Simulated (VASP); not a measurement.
# MoS2 in VASP: a series of runs

MoS2 is run at these levels: PBE; tasks: single point.

Program: VASP 6.6.1. These are calculated values, not measurements. Logs are shortened: lines on timing, memory, paths and dates and some standing lists are left out, and cuts for length are marked.

## 1. The cell of the first run

The cell holds a slab with vacuum, 3 atoms: a = 3.227 Å, b = 3.227 Å, c = 18.089 Å, α = 90.00°, β = 90.00°, γ = 120.00°.

## 2. Single point, PBE

Input file INCAR:

```
SYSTEM = MoS2
  PREC = Accurate
  ENCUT = 400
  EDIFF = 1E-6
  ISMEAR = 0
  SIGMA = 0.02
  LREAL = .False.
  LASPH = .True.
  NELM = 120
  ALGO = Normal
  ISIF = 2
  LWAVE = .False.
  LCHARG = .False.
  GGA = PE
  NBANDS = 20
  GGA_COMPAT = .False.
  NELMDL = -8
```

Input file KPOINTS:

```
Automatic mesh
0
Gamma
  12 12 1
  0 0 0
```

Input file POSCAR:

```
MoS2
1.0
    3.2274645616      0.0000000000      0.0000000000
   -1.6137322808      2.7950663001      0.0000000000
    0.0000000000      0.0000000000     18.0890805778
Mo S
1 2
Direct
    0.0000000000      0.0000000000      0.5000000000
    0.6666666700      0.3333333300      0.5853852300
    0.3333333300      0.6666666700      0.4146147700
```

Potentials or basis: VASP PAW PBE potentials, release 64 (Mo_sv, S).

The run is started by

```sh
cat potpaw_PBE.64/Mo_sv/POTCAR potpaw_PBE.64/S/POTCAR > POTCAR
mpirun -np 1 vasp_std > vasp.out
```

OUTCAR:

```text
SYSTEM = MoS2
   PREC = Accurate
   ENCUT = 400
   EDIFF = 1E-6
   ISMEAR = 0
   LREAL = .False.
   LASPH = .True.
   NELM = 120
   ISIF = 2
   GGA = PE
   NELMDL = -8

 ion  position               nearest neighbor table
   1  0.000  0.000  0.500-   2 2.42   3 2.42   3 2.42   2 2.42   2 2.42   3 2.42
   2  0.667  0.333  0.585-   1 2.42   1 2.42   1 2.42
   3  0.333  0.667  0.415-   1 2.42   1 2.42   1 2.42

  LATTYP: Found a hexagonal cell.
 ALAT       =     3.2274645616
 C/A-ratio  =     5.6047340668

  Lattice vectors:

 A1 = (   3.2274645616,   0.0000000000,   0.0000000000)
 A2 = (  -1.6137322808,   2.7950663001,   0.0000000000)
 A3 = (   0.0000000000,   0.0000000000,  18.0890805778)

Analysis of symmetry for initial positions (statically):
=====================================================================
 Subroutine PRICEL returns:
 Original cell was already a primitive cell.

 Routine SETGRP: Setting up the symmetry group for a
 hexagonal supercell.

 Subroutine GETGRP returns: Found 12 space group operations
 (whereof 12 operations were pure point group operations)
 out of a pool of 24 trial point group operations.

The static configuration has the point symmetry D_3d.

Analysis of symmetry for dynamics (positions and initial velocities):
=====================================================================
 Subroutine PRICEL returns:
 Original cell was already a primitive cell.

 Routine SETGRP: Setting up the symmetry group for a
 hexagonal supercell.

 Subroutine GETGRP returns: Found 12 space group operations
 (whereof 12 operations were pure point group operations)
 out of a pool of 24 trial point group operations.

The dynamic configuration has the point symmetry D_3d.

 Subroutine INISYM returns: Found 12 space group operations
 (whereof 12 operations are pure point group operations),
 and found     1 'primitive' translations

----------------------------------------------------------------------------------------

                                     Primitive cell

  volume of cell :     163.1812

  direct lattice vectors                    reciprocal lattice vectors
     3.227464562  0.000000000  0.000000000     0.309840737  0.178886633  0.000000000
    -1.613732281  2.795066300  0.000000000     0.000000000  0.357773266  0.000000000
     0.000000000  0.000000000 18.089080578     0.000000000  0.000000000  0.055281969

  length of vectors
     3.227464562  3.227464562 18.089080578     0.357773266  0.357773266  0.055281969

  position of ions in fractional coordinates (direct lattice)
     0.000000000  0.000000000  0.500000000
     0.666666670  0.333333330  0.585385230
     0.333333330  0.666666670  0.414614770

  ion indices of the primitive-cell ions
   primitive index   ion index
                 1           1
                 2           2
                 3           3

----------------------------------------------------------------------------------------

 KPOINTS: Automatic mesh

Automatic generation of k-mesh.
 Grid dimensions read from file:
 generate k-points for:   12   12    1

 Generating k-lattice:

  Cartesian coordinates                     Fractional coordinates (reciprocal lattice)
     0.025820061  0.014907219  0.000000000     0.083333333 -0.000000000  0.000000000
     0.000000000  0.029814439  0.000000000     0.000000000  0.083333333  0.000000000
     0.000000000  0.000000000  0.055281969     0.000000000  0.000000000  1.000000000

  Length of vectors
     0.029814439  0.029814439  0.055281969

  Shift w.r.t. Gamma in fractional coordinates (k-lattice)
     0.000000000  0.000000000  0.000000000

 Subroutine IBZKPT returns following result:
 ===========================================

 Found     19 irreducible k-points:

 Following reciprocal coordinates:
            Coordinates               Weight
  0.000000  0.000000  0.000000      1.000000
  0.083333  0.000000  0.000000      6.000000
  0.166667 -0.000000  0.000000      6.000000
  0.250000 -0.000000  0.000000      6.000000
  0.333333  0.000000  0.000000      6.000000
  0.416667 -0.000000  0.000000      6.000000
[... 11 lines left out ...]
  0.333333  0.250000  0.000000     12.000000
  0.333333  0.333333  0.000000      2.000000
   k-points           NKPTS =     19   k-points in BZ     NKDIM =     19   number of bands    NBANDS=     20
   number of dos      NEDOS =    301   number of ions     NIONS =      3
   total plane-waves  NPLWV =  69120
   dimension x,y,z NGX =    24 NGY =   24 NGZ =  120
   dimension x,y,z NGXF=    48 NGYF=   48 NGZF=  240
   ions per type =               1   2
   NGX,Y,Z   is equivalent  to a cutoff of  12.36, 12.36, 11.03 a.u.
   NGXF,Y,Z  is equivalent  to a cutoff of  24.72, 24.72, 22.06 a.u.
 SYSTEM =  MoS2
   PREC   = accura    normal or accurate (medium, high low for compatibility)
   ISTART =      0    job   : 0-new  1-cont  2-samecut
   ICHARG =      2    charge: 1-file 2-atom 10-const
   ISPIN  =      1    spin polarized calculation?
   LNONCOLLINEAR =      F non collinear calculations
   LSORBIT =      F    spin-orbit coupling
   LASPH  =      T    aspherical Exc in radial PAW
   ENCUT  =  400.0 eV  29.40 Ry    5.42 a.u.   5.26  5.26 29.50*2*pi/ulx,y,z
   NELM   =    120;   NELMIN=  2; NELMDL= -8     # of ELM steps
   EDIFF  = 0.1E-05   stopping-criterion for ELM
   LREAL  =      F    real-space projection
   EDIFFG = 0.1E-04   stopping-criterion for IOM
   NSW    =      0    number of steps for IOM
   IBRION =     -1    ionic relax: 0-MD 1-quasi-New 2-CG
   NFREE  =      0    steps in history (QN), initial steepest desc. (CG)
   ISIF   =      2    stress and relaxation
   ISYM   =      2    0-nonsym 1-usesym 2-fastsym
   POTIM  = 0.5000    time-step for ionic-motion
   TEBEG  =    0.0;   TEEND  =   0.0 temperature during run
   PSTRESS=    0.0 pullay stress
   NELECT =      26.0000    total number of electrons
   NUPDOWN=      -1.0000    fix difference up-down
   EMIN   =  10.00;   EMAX   =-10.00  energy-range for DOS
   EFERMI =   0.00;   METHOD = LEGACY
   ISMEAR =     0;   SIGMA  =   0.02  broadening in eV -4-tet -1-fermi 0-gaus
   EFERMI_NEDOS =   21; number of points for ismear=-14 and -15
   IALGO  =     38    algorithm
   IMIX   =      4    mixing-type and parameters
     AMIX     =   0.40;   BMIX     =  1.00
     AMIX_MAG =   1.60;   BMIX_MAG =  1.00
  volume/ion in A,a.u.               =      54.39       367.07
  Fermi-wavevector in a.u.,A,eV,Ry     =   0.887515  1.677161 10.717087  0.787684
  Thomas-Fermi vector in A             =   2.008824
   LORBIT       =      0    0 simple, 1 ext, 2 COOP (PROOUT), +10 PAW based schemes
   GGA     = PE    functional components
   LHFCALC =     F    Hartree Fock is set to
   AEXX    =    0.0000 exact exchange contribution
   IVDW    =     0    specifies the selected vdW correction
   LEPSILON=     F    determine dielectric tensor
   LRPA    =     F    only Hartree local field effects (RPA)
 non-spin polarized calculation
 Gauss-broadening in eV      SIGMA  =   0.02
  energy-cutoff  :      400.00
  volume of cell :      163.18
 maximum number of plane-waves:      2987
 NGX is ok and might be reduce to    24

 number of electron      26.0000002 magnetization

 Free energy of the ion-electron system (eV)
  ---------------------------------------------------
  ext. energy  EPLUGINS =         0.00000000
  ---------------------------------------------------
  free energy    TOTEN  =       -20.98666913 eV

  energy without entropy =      -20.98536063  energy(sigma->0) =      -20.98601488

 E-fermi :  -0.9067     XC(G=0):  -4.1650

 val. band max:       -0.9094656997   @ k =   0.0833   0.0000   0.0000
 cond. band min:      -0.8738800277   @ k =   0.0833   0.0000   0.0000
 fundamental gap:      0.0355856720
 Fermi energy:        -0.9067176837

 k-point     1 :       0.0000    0.0000    0.0000
  band No.  band energies     occupation
      1     -62.7137      2.00000
      2     -36.7298      2.00000
      3     -36.7298      2.00000
      4     -36.7293      2.00000
      5     -15.6573      2.00000
      6     -14.4514      2.00000
[... 12 lines left out ...]
     19       3.8329      0.00000
     20       4.7680      0.00000

 k-point     2 :       0.0833    0.0000    0.0000
  band No.  band energies     occupation
      1     -62.7116      2.00000
      2     -36.7522      2.00000
      3     -36.7349      2.00000
      4     -36.7247      2.00000
      5     -15.5531      2.00000
      6     -14.4243      2.00000
[... 12 lines left out ...]
     19       3.9880      0.00000
     20       4.9332      0.00000

 k-point     3 :       0.1667   -0.0000    0.0000
  band No.  band energies     occupation
      1     -62.7058      2.00000
      2     -36.8125      2.00000
      3     -36.7490      2.00000
      4     -36.7129      2.00000
      5     -15.2568      2.00000
      6     -14.3474      2.00000
[... 12 lines left out ...]
     19       4.4264      0.00000
     20       5.3624      0.00000

 k-point     4 :       0.2500   -0.0000    0.0000
  band No.  band energies     occupation
      1     -62.6980      2.00000
      2     -36.8936      2.00000
      3     -36.7679      2.00000
      4     -36.6966      2.00000
      5     -14.8256      2.00000
      6     -14.2252      2.00000
[... 12 lines left out ...]
     19       5.0832      0.00000
     20       5.9924      0.00000

 k-point     5 :       0.3333    0.0000    0.0000
  band No.  band energies     occupation
      1     -62.6901      2.00000
      2     -36.9739      2.00000
      3     -36.7868      2.00000
      4     -36.6802      2.00000
      5     -14.4180      2.00000
      6     -14.0062      2.00000
[... 12 lines left out ...]
     19       5.5916      0.00000
     20       5.7460      0.00000
[... 238 lines left out ...]
      6     -13.5163      2.00000
[... 12 lines left out ...]
     19       5.8732      0.00000
     20       7.5441      0.00000

 k-point    17 :       0.2500    0.2500    0.0000
  band No.  band energies     occupation
      1     -62.6823      2.00000
      2     -36.9919      2.00000
      3     -36.8681      2.00000
      4     -36.6640      2.00000
      5     -13.9180      2.00000
      6     -13.8108      2.00000
[... 12 lines left out ...]
     19       6.3944      0.00000
     20       6.6274      0.00000

 k-point    18 :       0.3333    0.2500    0.0000
  band No.  band energies     occupation
      1     -62.6794      2.00000
      2     -36.9947      2.00000
      3     -36.9017      2.00000
      4     -36.6580      2.00000
      5     -13.8363      2.00000
      6     -13.6081      2.00000
[... 12 lines left out ...]
     19       6.4084      0.00000
     20       7.1983      0.00000

 k-point    19 :       0.3333    0.3333    0.0000
  band No.  band energies     occupation
      1     -62.6784      2.00000
      2     -36.9550      2.00000
      3     -36.9550      2.00000
      4     -36.6557      2.00000
      5     -13.6727      2.00000
      6     -13.6727      2.00000
[... 12 lines left out ...]
     19       7.2964      0.00000
     20       7.2964      0.00000

------------------------ aborting loop because EDIFF is reached ----------------------------------------

  FORCE on cell =-STRESS in cart. coord.  units (eV):
  Direction    XX          YY          ZZ          XY          YZ          ZX
  --------------------------------------------------------------------------------------
  -------------------------------------------------------------------------------------
  Total       -0.2097424     -0.2097424      0.9037313     -0.0000000      0.0000000     -0.0000000
  in kB       -2.0593333     -2.0593333      8.8731906     -0.0000000      0.0000000     -0.0000000
  external PRESSURE =       1.5848413 kB  Pullay stress =       0.0000000 kB

 VOLUME and BASIS-vectors are now :
 -----------------------------------------------------------------------------
  energy-cutoff  :      400.00
  volume of cell :      163.18
      direct lattice vectors                 reciprocal lattice vectors
     3.227464562  0.000000000  0.000000000     0.309840737  0.178886633  0.000000000
    -1.613732281  2.795066300  0.000000000     0.000000000  0.357773266  0.000000000
     0.000000000  0.000000000 18.089080578     0.000000000  0.000000000  0.055281969

 POSITION                                       TOTAL-FORCE (eV/Angst)
 -----------------------------------------------------------------------------------
      0.00000      0.00000      9.04454        -0.000000      0.000000      0.000000
      1.61373      0.93169     10.58908         0.000000      0.000000      0.331805
     -0.00000      1.86338      7.50000         0.000000      0.000000     -0.331805
 -----------------------------------------------------------------------------------
    total drift:                                0.000000      0.000000     -0.000000

  FREE ENERGIE OF THE ION-ELECTRON SYSTEM (eV)
  ---------------------------------------------------
  free  energy   TOTEN  =       -20.9866691272 eV

  energy  without entropy=      -20.9853606288  energy(sigma->0) =      -20.98601488
```

Run time: 1.7 min. Hardware: 1 thread of Intel Xeon 8481C, shared host; peak memory 0.25 GiB.

Results:

| Quantity | Value |
| --- | --- |
| Free energy | -20.9867 eV |
| Largest force | 0.332 eV/Å |
| Band gap on the k mesh | zero (bands 13 and 14 overlap by 0.95 eV) |

Forces on the atoms (eV/Å):
```
Mo   0.000  0.000  0.000
S    0.000  0.000  0.332
S    0.000  0.000 -0.332
```

Caveat: there is no dipole correction, which matters where the two faces differ.

## 3. Single point, PBE

Input file INCAR:

```
  ALGO = Normal
  EDIFF = 1E-6
  ENCUT = 400
  GGA = PE
  GGA_COMPAT = F
  ISIF = 2
  ISMEAR = 0
  LASPH = T
  LCHARG = F
  LREAL = F
  LWAVE = F
  NBANDS = 20
  NELM = 120
  NELMDL = -8
  PREC = Accurate
  SIGMA = 0.02
```

Input file KPOINTS:

```
k-points
0
Gamma
  12 12 1
```

POSCAR: that of step 2 with these lines changed.

```diff
@@ -8,3 +8,3 @@
 Direct
-    0.0000000000      0.0000000000      0.5000000000
+    0.0000000000      0.0000000000      0.5005528197
     0.6666666700      0.3333333300      0.5853852300
```

Potentials or basis: VASP PAW PBE potentials, release 64 (Mo_sv, S).

The run is started by

```sh
cat potpaw_PBE.64/Mo_sv/POTCAR potpaw_PBE.64/S/POTCAR > POTCAR
mpirun -np 1 vasp_std > vasp.out
```

It took 56 s on 1 thread of Intel Xeon 8481C, shared host; peak memory 0.24 GiB.

The run converged. Its results:

```yaml
Free_energy: -20.9856 eV
Largest_force: 0.442 eV/Å
Band_gap_on_the_k_mesh: zero (bands 13 and 14 overlap by 0.94 eV)
```

Forces on the atoms (eV/Å):
```
Mo   0.000  0.000 -0.218
S    0.000  0.000  0.442
S    0.000  0.000 -0.224
```

Levels at points of the mesh, in eV from the Fermi level:
```
           k point  band 11  band 12  band 13  band 14  band 15  band 16
(0.00, 0.00, 0.00)    -0.97    -0.97    -0.67    -0.38    -0.38     3.25
(0.50, 0.00, 0.00)    -2.81    -1.92    -1.72     0.91     1.70     3.45
```

Caveat: there is no dipole correction, which matters where the two faces differ.

The gap in the log of VASP goes by the Fermi energy; the results here count the filled bands.